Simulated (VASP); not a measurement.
# MnSi (Pm-3m) in VASP: elastic constants with PBEsol

Aim: the elastic constants of MnSi with PBEsol.

All numbers are computed with VASP 6.6.1; they aren't measurements. Logs are shortened: lines on timing, memory, paths and dates and some standing lists are left out, and cuts for length are marked.

## (1) The cell of the first run

The structure is cubic, space group Pm-3m (No. 221). Conventional cell: a = 2.987 Å, b = 2.987 Å, c = 2.987 Å, α = 90.00°, β = 90.00°, γ = 90.00°. Within 3.4 Å of Mn (site symmetry m-3m) lie 8 Si at 2.59 Å and 6 Mn at 2.99 Å. Si (site symmetry m-3m) has 8 Mn at 2.59 Å and 6 Si at 2.99 Å within 3.4 Å.

## (2) Elastic constants, PBEsol, collinear spin, ferromagnetic start

File INCAR:

```
PREC = Accurate
ENCUT = 600
EDIFF = 1E-8
ISMEAR = -1
SIGMA = 0.05
LREAL = False
LASPH = True
NELM = 150
ALGO = Normal
ISIF = 3
LWAVE = False
LCHARG = False
ISPIN = 2
MAGMOM = 4 0
LORBIT = 11
LMAXMIX = 4
GGA = PS
IBRION = 6
NFREE = 2
POTIM = 0.015
NSW = 1
```

File KPOINTS:

```
regular mesh
0
Gamma
  7 7 7
```

File POSCAR:

```
MnSi
1.0
    2.9874314600      0.0000000000      0.0000000000
    0.0000000000      2.9874314600      0.0000000000
    0.0000000000      0.0000000000      2.9874314600
Mn Si
1 1
Direct
    0.5000000000      0.5000000000      0.5000000000
    0.0000000000      0.0000000000      0.0000000000
```

Potentials or basis: VASP PAW PBE potentials, release 64 (Mn_pv, Si).

Launch:

```sh
> cat potpaw_PBE.64/Mn_pv/POTCAR potpaw_PBE.64/Si/POTCAR > POTCAR
> mpirun -np 1 vasp_std > vasp.out
```

OUTCAR:

```text
PREC = Accurate
   ENCUT = 600
   EDIFF = 1E-8
   ISMEAR = -1
   LREAL = False
   LASPH = True
   NELM = 150
   ISIF = 3
   ISPIN = 2
   LORBIT = 11
   GGA = PS
   IBRION = 6
   NFREE = 2
   POTIM = 0.015
   NSW = 1

 ion  position               nearest neighbor table
   1  0.500  0.500  0.500-   2 2.59   2 2.59   2 2.59   2 2.59   2 2.59   2 2.59   2 2.59   2 2.59

   2  0.000  0.000  0.000-   1 2.59   1 2.59   1 2.59   1 2.59   1 2.59   1 2.59   1 2.59   1 2.59

  LATTYP: Found a simple cubic cell.
 ALAT       =     2.9874314600

  Lattice vectors:

 A1 = (   2.9874314600,   0.0000000000,   0.0000000000)
 A2 = (   0.0000000000,   2.9874314600,   0.0000000000)
 A3 = (   0.0000000000,   0.0000000000,   2.9874314600)

Analysis of symmetry for initial positions (statically):
=====================================================================
 Subroutine PRICEL returns:
 Original cell was already a primitive cell.

 Routine SETGRP: Setting up the symmetry group for a
 simple cubic supercell.

 Subroutine GETGRP returns: Found 48 space group operations
 (whereof 48 operations were pure point group operations)
 out of a pool of 48 trial point group operations.

The static configuration has the point symmetry O_h .

Analysis of symmetry for dynamics (positions and initial velocities):
=====================================================================
 Subroutine PRICEL returns:
 Original cell was already a primitive cell.

 Routine SETGRP: Setting up the symmetry group for a
 simple cubic supercell.

 Subroutine GETGRP returns: Found 48 space group operations
 (whereof 48 operations were pure point group operations)
 out of a pool of 48 trial point group operations.

The dynamic configuration has the point symmetry O_h .

Analysis of structural, dynamic, and magnetic symmetry:
=====================================================================
 Subroutine PRICEL returns:
 Original cell was already a primitive cell.

 Routine SETGRP: Setting up the symmetry group for a
 simple cubic supercell.

 Subroutine GETGRP returns: Found 48 space group operations
 (whereof 48 operations were pure point group operations)
 out of a pool of 48 trial point group operations.

The overall configuration has the point symmetry O_h .

 Subroutine INISYM returns: Found 48 space group operations
 (whereof 48 operations are pure point group operations),
 and found     1 'primitive' translations

----------------------------------------------------------------------------------------

                                     Primitive cell

  volume of cell :      26.6621

  direct lattice vectors                    reciprocal lattice vectors
     2.987431460  0.000000000  0.000000000     0.334735713  0.000000000  0.000000000
     0.000000000  2.987431460  0.000000000     0.000000000  0.334735713  0.000000000
     0.000000000  0.000000000  2.987431460     0.000000000  0.000000000  0.334735713

  length of vectors
     2.987431460  2.987431460  2.987431460     0.334735713  0.334735713  0.334735713

  position of ions in fractional coordinates (direct lattice)
     0.500000000  0.500000000  0.500000000
     0.000000000  0.000000000  0.000000000

  ion indices of the primitive-cell ions
   primitive index   ion index
                 1           1
                 2           2

----------------------------------------------------------------------------------------

 KPOINTS: regular mesh

Automatic generation of k-mesh.
[... 305 lines left out ...]
 cond. band min:       9.3644028114   @ k =   0.1429   0.1429   0.1429
 fundamental gap:      0.0673787424
 Fermi energy:         9.3325516786

 spin component 1

 k-point     1 :       0.0000    0.0000    0.0000
  band No.  band energies     occupation
      1     -38.6436      1.00000
      2     -38.6433      1.00000
      3     -38.6433      1.00000
      4      -2.6766      1.00000
      5       6.8332      1.00000
      6       6.8333      1.00000
      7       8.9492      0.99953
      8       8.9492      0.99953
      9       8.9497      0.99953
     10      12.2254      0.00000
     11      12.2254      0.00000
     12      12.2263      0.00000
     13      17.2722      0.00000
     14      17.2733      0.00000
[... 377 lines left out ...]
      1     -38.6546      1.00000
      2     -38.6539      1.00000
      3     -38.6415      1.00000
      4      -2.0103      1.00000
      5       6.5870      1.00000
      6       6.7730      1.00000
      7       8.2480      1.00000
      8       8.5446      1.00000
      9       8.8088      0.99997
     10      11.2071      0.00000
     11      11.5329      0.00000
     12      13.3776      0.00000
     13      17.5160      0.00000
     14      19.6159      0.00000

 [... further k-points ...]

 spin component 2

 k-point     1 :       0.0000    0.0000    0.0000
  band No.  band energies     occupation
      1     -37.6451      1.00000
      2     -37.6451      1.00000
      3     -37.6450      1.00000
      4      -2.6758      1.00000
      5       7.3057      1.00000
      6       7.3060      1.00000
      7       9.9913      0.00000
      8       9.9915      0.00000
      9       9.9915      0.00000
     10      12.2217      0.00000
     11      12.2217      0.00000
     12      12.2225      0.00000
     13      17.4074      0.00000
     14      17.4085      0.00000
[... 377 lines left out ...]
      1     -37.6571      1.00000
      2     -37.6563      1.00000
      3     -37.6428      1.00000
      4      -2.0120      1.00000
      5       6.9325      1.00000
      6       7.1963      1.00000
      7       9.0218      0.99801
      8       9.4368      0.11062
      9       9.8313      0.00005
     10      11.4407      0.00000
     11      11.9031      0.00000
     12      13.5324      0.00000
     13      17.5852      0.00000
     14      19.6403      0.00000

 [... further k-points ...]

------------------------ aborting loop because EDIFF is reached ----------------------------------------

  FORCE on cell =-STRESS in cart. coord.  units (eV):
  Direction    XX          YY          ZZ          XY          YZ          ZX
  --------------------------------------------------------------------------------------
  -------------------------------------------------------------------------------------
  Total       -5.3339938     -5.3326735     -5.3326735      0.0000000     -0.0000000      0.0000000
  in kB     -320.5304076   -320.4510690   -320.4510690      0.0000000     -0.0000000      0.0000000
  external PRESSURE =    -320.4775152 kB  Pullay stress =       0.0000000 kB
[... 17 lines left out ...]
  FREE ENERGIE OF THE ION-ELECTRON SYSTEM (eV)
  ---------------------------------------------------
  free  energy   TOTEN  =       -15.7084632762 eV

  energy  without entropy=      -15.6895940229  energy(sigma->0) =      -15.69902865

 INTERNAL STRAIN TENSORS FROM STRAINED CELLS
 ============================================

 INTERNAL STRAIN TENSOR FOR ION    1 for displacements in x,y,z  (eV/Angst):
          X           Y           Z          XY          YZ          ZX
  --------------------------------------------------------------------------------
  x     0.00000     0.00000     0.00000     0.00000     0.00000    -0.00000
  y     0.00000     0.00000     0.00000    -0.00000     0.00000     0.00000
  z     0.00000     0.00000     0.00000     0.00000     0.00000     0.00000

 INTERNAL STRAIN TENSORS FROM DISPLACED ATOMS
 ============================================

 INTERNAL STRAIN TENSOR FOR ION    1 for displacements in x,y,z  (eV/Angst):
          X           Y           Z          XY          YZ          ZX
  --------------------------------------------------------------------------------
  x     0.00000     0.00000     0.00000     0.00000     0.00000     0.00000
  y     0.00000     0.00000     0.00000     0.00000     0.00000     0.00000
  z     0.00000     0.00000     0.00000     0.00000     0.00000     0.00000

 INTERNAL STRAIN TENSOR FOR ION    2 for displacements in x,y,z  (eV/Angst):
          X           Y           Z          XY          YZ          ZX
  --------------------------------------------------------------------------------
  x     0.00000     0.00000     0.00000     0.00000     0.00000     0.00000
  y     0.00000     0.00000     0.00000     0.00000     0.00000     0.00000
  z     0.00000     0.00000     0.00000     0.00000     0.00000     0.00000

 Eigenvectors and eigenvalues of the dynamical matrix
 ----------------------------------------------------

   1 f  =    4.709416 THz    29.590136 2PiTHz  157.089224 cm-1    19.476573 meV
             X         Y         Z           dx          dy          dz
      1.493716  1.493716  1.493716     0.581131    0.000000   -0.000000
      0.000000  0.000000  0.000000    -0.813810    0.000000    0.000000
[... 21 lines left out ...]
   6 f/i=    0.002819 THz     0.017710 2PiTHz    0.094017 cm-1     0.011657 meV
             X         Y         Z           dx          dy          dz
      1.493716  1.493716  1.493716    -0.000000   -0.000000   -0.813810
      0.000000  0.000000  0.000000     0.000000    0.000000   -0.581131

--------------------------------------------------------------------------------------------------------

 ELASTIC MODULI CONTR FROM IONIC RELAXATION (kBar)
 Direction    XX          YY          ZZ          XY          YZ          ZX
 --------------------------------------------------------------------------------
 XX           0.0000      0.0000      0.0000      0.0000      0.0000      0.0000
 YY           0.0000      0.0000      0.0000      0.0000      0.0000      0.0000
 ZZ           0.0000      0.0000      0.0000      0.0000      0.0000      0.0000
 XY           0.0000      0.0000      0.0000      0.0000      0.0000      0.0000
 YZ           0.0000      0.0000      0.0000      0.0000      0.0000      0.0000
 ZX           0.0000      0.0000      0.0000      0.0000      0.0000      0.0000
 --------------------------------------------------------------------------------

 TOTAL ELASTIC MODULI (kBar)
 Direction    XX          YY          ZZ          XY          YZ          ZX
 --------------------------------------------------------------------------------
 XX        1320.1811    581.7386    581.7386      0.0000     -0.0000     -0.0000
 YY         581.7386   1320.1811    581.7386     -0.0000      0.0000      0.0000
 ZZ         581.7386    581.7386   1320.1811     -0.0000     -0.0000      0.0000
 XY           0.0000     -0.0000     -0.0000   -278.1608      0.0000      0.0000
 YZ          -0.0000      0.0000     -0.0000      0.0000   -278.1608      0.0000
 ZX          -0.0000      0.0000      0.0000      0.0000      0.0000   -278.1608
 --------------------------------------------------------------------------------

 total charge

# of ion       s       p       d       tot
------------------------------------------
    1        0.285   6.259   5.216  11.759
    2        0.726   0.789   0.000   1.515
--------------------------------------------------
tot          1.011   7.048   5.216  13.274

 magnetization (x)

# of ion       s       p       d       tot
------------------------------------------
    1       -0.001   0.013   0.953   0.964
    2       -0.017  -0.042   0.000  -0.059
--------------------------------------------------
tot         -0.019  -0.029   0.953   0.905
```

Wall time 4.8 min (1 thread of Intel Xeon Platinum 8488C (Sapphire Rapids), shared host); peak memory 0.27 GiB.

Results:

```
Net moment                                            : 0.91 μB per cell
Site moments                                          : Mn +0.96; Si -0.06 μB
Valence electrons inside the program's atomic spheres : Mn 11.76; Si 1.51
Elastic constants C11, C12, C44                       : 100, 26, -28 GPa
Voigt bulk modulus                                    : 51 GPa
Highest phonon frequency at Γ                         : 157 cm⁻¹
```

Phonon frequencies in cm⁻¹ (negative: imaginary):
```csv
q point,frequencies
"(0.000, 0.000, 0.000)",0 0 0 157 157 157
```

Elastic tensor in Voigt notation (GPa, in the Cartesian axes of the cell as first typed):
```
100  26  26   0   0   0
 26 100  26   0   0   0
 26  26 100   0   0   0
  0   0   0 -28   0   0
  0   0   0   0 -28   0
  0   0   0   0   0 -28
```

Clamped-ion elastic tensor (GPa):
```
100  26  26   0   0   0
 26 100  26   0   0   0
 26  26 100   0   0   0
  0   0   0 -28   0   0
  0   0   0   0 -28   0
  0   0   0   0   0 -28
```

Note on the elastic constants: the cell is under a tension of 32.1 GPa (a pressure of −32.1 GPa), the mean of the first three numbers on the first "in kB" line of OUTCAR. That line isn't among those quoted here. VASP's IBRION = 6 tables leave the pressure out of the nine constants of the upper-left block (C11, C12, …, C33). This is a convention, and it matters only for a stressed cell: the moduli and the test of stability need the slopes of stress against strain, which include it. So 32.1 GPa was taken from those nine, and the others, such as C44, are unchanged. That makes C11 100 GPa in place of 132, and the Voigt bulk modulus 51 GPa in place of 83. The table in the OUTCAR excerpt is as VASP printed it.

Caveat: the cell is under stress, which shifts elastic constants; the elastic tensor has a negative eigenvalue, so either the cell is unstable as it stands or the mesh is too thin; the PAW data sets were made with another functional, which shifts forces and pressure a little.
